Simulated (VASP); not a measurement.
Input of a VASP 6.6.1 run:

Contents of INCAR:

```
SYSTEM = Ga2Ag2Se3
PREC     = Accurate       ! precision mode
ENCUT    = 400            ! plane-wave cutoff, eV
EDIFF    = 1E-6           ! SCF threshold, eV
ISMEAR   = -1             ! smearing method
SIGMA    = 0.1            ! smearing width, eV
LREAL    = .False.        ! projectors in reciprocal space
LASPH    = .True.         ! aspherical terms in the spheres
NELM     = 120            ! most SCF steps
ALGO     = Normal         ! electronic algorithm
ISIF     = 2              ! what is computed and relaxed
LWAVE    = .False.        ! write WAVECAR
LCHARG   = .False.        ! write CHGCAR
GGA      = PE             ! functional
NBANDS   = 42             ! bands
GGA_COMPAT= .False.
```

Contents of KPOINTS:

```
regular mesh
0
Gamma
  3 3 3
  0 0 0
```

POSCAR

```
Ga2Ag2Se3
1.0
    0.0000000000      6.0491190000      0.0000002700
    6.0491190000      0.0000000000      0.0000002700
    3.0245597500      3.0245597500     -5.5093267300
Ag Ga Se
2 2 3
Direct
   -0.0960375747     -0.0925225174      0.1447416333
    0.8396379432      0.2010940495      0.4331348272
    0.4634415929      0.6104119203     -0.1294348194
    0.2771228233      0.7743983770      0.5211700857
    0.5827351645      0.1738630627      0.2254181437
    0.8769258923      0.8319150403      0.7883606608
    0.1719056978      0.6154454926      0.2755571210
```

Potentials or basis: VASP PAW PBE potentials, release 64 (Ag, Ga_d, Se).

Launch:

```bash
$ cat potpaw_PBE.64/Ag/POTCAR potpaw_PBE.64/Ga_d/POTCAR potpaw_PBE.64/Se/POTCAR > POTCAR
$ mpirun -np 1 vasp_std > vasp.out
```

(1) Predict the largest force.

(2) Estimate the pressure.

(3) Estimate the band gap on the k mesh.

Answers

(1) 0.015 eV/Å.

(2) -1.5 GPa.

(3) 0.82 eV.

Time and hardware: the PBE single point behind this (7 atoms in its input) took 2.2 min of wall time on one MPI rank of Intel Xeon 8481C. The host was shared with other jobs.
